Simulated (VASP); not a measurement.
# Ti (P6_3/mmc) in VASP: single point with LDA

Aim: the single point of Ti with LDA.

Everything below comes from runs of VASP 6.6.1. Logs are shortened: lines on timing, memory, paths and dates and some standing lists are left out, and cuts for length are marked.

### 1 The cell of the first run

It takes space group P6_3/mmc (No. 194, hexagonal). Conventional cell: a = 2.864 Å, b = 2.864 Å, c = 4.535 Å, α = 90.00°, β = 90.00°, γ = 120.00°. Ti (site symmetry -6m2) has 12 Ti at 2.81 to 2.86 Å within 3.7 Å.

### 2 Single point, LDA

INCAR

```
SYSTEM = Ti
PREC = Accurate
ENCUT = 500
EDIFF = 1E-6
ISMEAR = 0
SIGMA = 0.1
LREAL = .FALSE.
LASPH = .TRUE.
NELM = 120
ALGO = Normal
ISIF = 2
LWAVE = .FALSE.
LCHARG = .TRUE.
LELF = .TRUE.
LVHAR = .TRUE.
NBANDS = 19
GGA_COMPAT = .FALSE.
```

KPOINTS

```
Automatic mesh
0
G
  18 18 10
  0 0 0
```

POSCAR

```
Ti
1.0
    2.8637659760      0.0000000000      0.0000000000
   -1.4318829880      2.4800940857      0.0000000000
    0.0000000000      0.0000000000      4.5350469293
Ti
2
Direct
    0.3333333333      0.6666666667      0.2500000000
    0.6666666667      0.3333333333      0.7500000000
```

Potentials or basis: VASP PAW LDA potentials, release 64 (Ti_sv).

Launch:

```console
$ cat potpaw_LDA.64/Ti_sv/POTCAR > POTCAR
$ mpirun -np 1 vasp_std > vasp.out
```

OUTCAR:

```text
SYSTEM = Ti
   PREC = Accurate
   ENCUT = 500
   EDIFF = 1E-6
   ISMEAR = 0
   LREAL = .FALSE.
   LASPH = .TRUE.
   NELM = 120
   ISIF = 2

 ion  position               nearest neighbor table
   1  0.333  0.667  0.250-   2 2.81   2 2.81   2 2.81   2 2.81   2 2.81   2 2.81
   2  0.667  0.333  0.750-   1 2.81   1 2.81   1 2.81   1 2.81   1 2.81   1 2.81

  LATTYP: Found a hexagonal cell.
 ALAT       =     2.8637659760
 C/A-ratio  =     1.5835955058

  Lattice vectors:

 A1 = (   2.8637659760,   0.0000000000,   0.0000000000)
 A2 = (  -1.4318829880,   2.4800940857,   0.0000000000)
 A3 = (   0.0000000000,   0.0000000000,   4.5350469293)

Analysis of symmetry for initial positions (statically):
=====================================================================
 Subroutine PRICEL returns:
 Original cell was already a primitive cell.

 Routine SETGRP: Setting up the symmetry group for a
 hexagonal supercell.

 Subroutine GETGRP returns: Found 24 space group operations
 (whereof 12 operations were pure point group operations)
 out of a pool of 24 trial point group operations.

The static configuration has the point symmetry D_3d.
 The point group associated with its full space group is D_6h.

Analysis of symmetry for dynamics (positions and initial velocities):
=====================================================================
 Subroutine PRICEL returns:
 Original cell was already a primitive cell.

 Routine SETGRP: Setting up the symmetry group for a
 hexagonal supercell.

 Subroutine GETGRP returns: Found 24 space group operations
 (whereof 12 operations were pure point group operations)
 out of a pool of 24 trial point group operations.

The dynamic configuration has the point symmetry D_3d.
 The point group associated with its full space group is D_6h.

 Subroutine INISYM returns: Found 24 space group operations
 (whereof 12 operations are pure point group operations),
 and found     1 'primitive' translations

----------------------------------------------------------------------------------------

                                     Primitive cell

  volume of cell :      32.2098

  direct lattice vectors                    reciprocal lattice vectors
     2.863765976  0.000000000  0.000000000     0.349190544  0.201605255  0.000000000
    -1.431882988  2.480094086  0.000000000     0.000000000  0.403210510  0.000000000
     0.000000000  0.000000000  4.535046929     0.000000000  0.000000000  0.220504885

  length of vectors
     2.863765976  2.863765976  4.535046929     0.403210510  0.403210510  0.220504885

[... 79 lines left out ...]
   NELM   =    120;   NELMIN=  2; NELMDL= -5     # of ELM steps
   EDIFF  = 0.1E-05   stopping-criterion for ELM
   LREAL  =      F    real-space projection
   EDIFFG = 0.1E-04   stopping-criterion for IOM
   NSW    =      0    number of steps for IOM
   IBRION =     -1    ionic relax: 0-MD 1-quasi-New 2-CG
   NFREE  =      0    steps in history (QN), initial steepest desc. (CG)
   ISIF   =      2    stress and relaxation
   ISYM   =      2    0-nonsym 1-usesym 2-fastsym
   POTIM  = 0.5000    time-step for ionic-motion
   TEBEG  =    0.0;   TEEND  =   0.0 temperature during run
   PSTRESS=    0.0 pullay stress
   NELECT =      24.0000    total number of electrons
   NUPDOWN=      -1.0000    fix difference up-down
   EMIN   =  10.00;   EMAX   =-10.00  energy-range for DOS
   EFERMI =   0.00;   METHOD = LEGACY
   ISMEAR =     0;   SIGMA  =   0.10  broadening in eV -4-tet -1-fermi 0-gaus
   EFERMI_NEDOS =   21; number of points for ismear=-14 and -15
   IALGO  =     38    algorithm
   IMIX   =      4    mixing-type and parameters
     AMIX     =   0.40;   BMIX     =  1.00
     AMIX_MAG =   1.60;   BMIX_MAG =  1.00
  volume/ion in A,a.u.               =      16.10       108.68
  Fermi-wavevector in a.u.,A,eV,Ry     =   1.484167  2.804669 29.970254  2.202752
  Thomas-Fermi vector in A             =   2.597738
   LORBIT       =      0    0 simple, 1 ext, 2 COOP (PROOUT), +10 PAW based schemes
   GGA     = CA    functional components
   LHFCALC =     F    Hartree Fock is set to
   AEXX    =    0.0000 exact exchange contribution
   IVDW    =     0    specifies the selected vdW correction
   LEPSILON=     F    determine dielectric tensor
   LRPA    =     F    only Hartree local field effects (RPA)
 non-spin polarized calculation
 Gauss-broadening in eV      SIGMA  =   0.10
  energy-cutoff  :      500.00
  volume of cell :       32.21
 maximum number of plane-waves:       840
 NGX is ok and might be reduce to    24

 number of electron      24.0000003 magnetization

 Free energy of the ion-electron system (eV)
  ---------------------------------------------------
  ext. energy  EPLUGINS =         0.00000000
  ---------------------------------------------------
  free energy    TOTEN  =       -17.10470941 eV

  energy without entropy =      -17.09486311  energy(sigma->0) =      -17.09978626

 E-fermi :   8.9186     XC(G=0): -12.1509

 val. band max:        8.9166903171   @ k =   0.3889   0.1667   0.3000
 cond. band min:       8.9217864966   @ k =   0.0556   0.0000   0.5000
 fundamental gap:      0.0050961795
 Fermi energy:         8.9185997964

 k-point     1 :       0.0000    0.0000    0.0000
  band No.  band energies     occupation
      1     -47.1372      2.00000
      2     -46.9414      2.00000
      3     -24.2126      2.00000
      4     -23.3792      2.00000
      5     -23.3792      2.00000
      6     -23.2817      2.00000
[... 505 lines left out ...]
      6     -23.5979      2.00000
[... 11 lines left out ...]
     18      12.7111      0.00000
     19      13.5817      0.00000

 [... further k-points ...]

------------------------ aborting loop because EDIFF is reached ----------------------------------------

  FORCE on cell =-STRESS in cart. coord.  units (eV):
  Direction    XX          YY          ZZ          XY          YZ          ZX
  --------------------------------------------------------------------------------------
  -------------------------------------------------------------------------------------
  Total       -0.0306689     -0.0306689     -0.0288528      0.0000000      0.0000000      0.0000000
  in kB       -1.5255304     -1.5255304     -1.4351934      0.0000000      0.0000000      0.0000000
  external PRESSURE =      -1.4954181 kB  Pullay stress =       0.0000000 kB

 VOLUME and BASIS-vectors are now :
 -----------------------------------------------------------------------------
  energy-cutoff  :      500.00
  volume of cell :       32.21
      direct lattice vectors                 reciprocal lattice vectors
     2.863765976  0.000000000  0.000000000     0.349190544  0.201605255  0.000000000
    -1.431882988  2.480094086  0.000000000     0.000000000  0.403210510  0.000000000
     0.000000000  0.000000000  4.535046929     0.000000000  0.000000000  0.220504885

 POSITION                                       TOTAL-FORCE (eV/Angst)
 -----------------------------------------------------------------------------------
     -0.00000      1.65340      1.13376        -0.000000      0.000000      0.000000
      1.43188      0.82670      3.40129         0.000000     -0.000000      0.000000
 -----------------------------------------------------------------------------------
    total drift:                               -0.000000      0.000000     -0.000000

  FREE ENERGIE OF THE ION-ELECTRON SYSTEM (eV)
  ---------------------------------------------------
  free  energy   TOTEN  =       -17.1047094111 eV

  energy  without entropy=      -17.0948631134  energy(sigma->0) =      -17.09978626
```

OSZICAR:

```text
N       E                     dE             d eps       ncg     rms          rms(c)
DAV:   1     0.255905743948E+03    0.25591E+03   -0.12784E+04  8444   0.155E+03
DAV:   2     0.103370563537E+02   -0.24557E+03   -0.24145E+03  8710   0.433E+02
DAV:   3    -0.178415665306E+02   -0.28179E+02   -0.27830E+02 15502   0.122E+02
DAV:   4    -0.189771849835E+02   -0.11356E+01   -0.11334E+01  9679   0.250E+01
DAV:   5    -0.190236738486E+02   -0.46489E-01   -0.46484E-01 12302   0.380E+00    0.125E+01
DAV:   6    -0.171098510901E+02    0.19138E+01   -0.66820E+00  9857   0.260E+01    0.330E+00
DAV:   7    -0.170860821793E+02    0.23769E-01   -0.68865E-01 12624   0.585E+00    0.206E+00
DAV:   8    -0.171126649708E+02   -0.26583E-01   -0.22184E-01  9074   0.564E+00    0.790E-01
DAV:   9    -0.171041062503E+02    0.85587E-02   -0.44192E-02  9141   0.236E+00    0.856E-02
DAV:  10    -0.171047101658E+02   -0.60392E-03   -0.37815E-03 12209   0.341E-01    0.869E-02
DAV:  11    -0.171047229798E+02   -0.12814E-04   -0.11320E-04 10522   0.892E-02    0.468E-02
DAV:  12    -0.171047096948E+02    0.13285E-04   -0.59067E-05  9353   0.734E-02    0.244E-03
DAV:  13    -0.171047094111E+02    0.28369E-06   -0.15931E-06  6591   0.122E-02
   1 F= -.17104709E+02 E0= -.17099786E+02  d E =-.984630E-02
```

Run time: 96 s. Hardware: 1 thread of Intel Xeon (Emerald Rapids), shared host; peak memory 0.22 GiB.

Results:

```yaml
Free_energy: -17.1047 eV
Pressure: -0.1 GPa
Band_gap_on_the_k_mesh: zero (bands 12 and 13 overlap by 1.15 eV)
```

Levels at points of the mesh, in eV from the Fermi level:
| k point | band 9 | band 10 | band 11 | band 12 | band 13 | band 14 | band 15 | band 16 |
| --- | --- | --- | --- | --- | --- | --- | --- | --- |
| (0.00, 0.00, 0.00) | -6.29 | -2.87 | 0.78 | 0.78 | 0.92 | 1.11 | 1.33 | 1.33 |
| (0.50, 0.00, 0.00) | -2.42 | -2.40 | -2.06 | -0.47 | 0.44 | 0.68 | 1.27 | 3.65 |
| (0.00, 0.00, 0.50) | -4.34 | -4.34 | 0.08 | 0.08 | 0.67 | 0.67 | 0.67 | 0.67 |
| (0.50, 0.00, 0.50) | -2.75 | -2.75 | -0.92 | -0.92 | 1.61 | 1.61 | 1.83 | 1.83 |
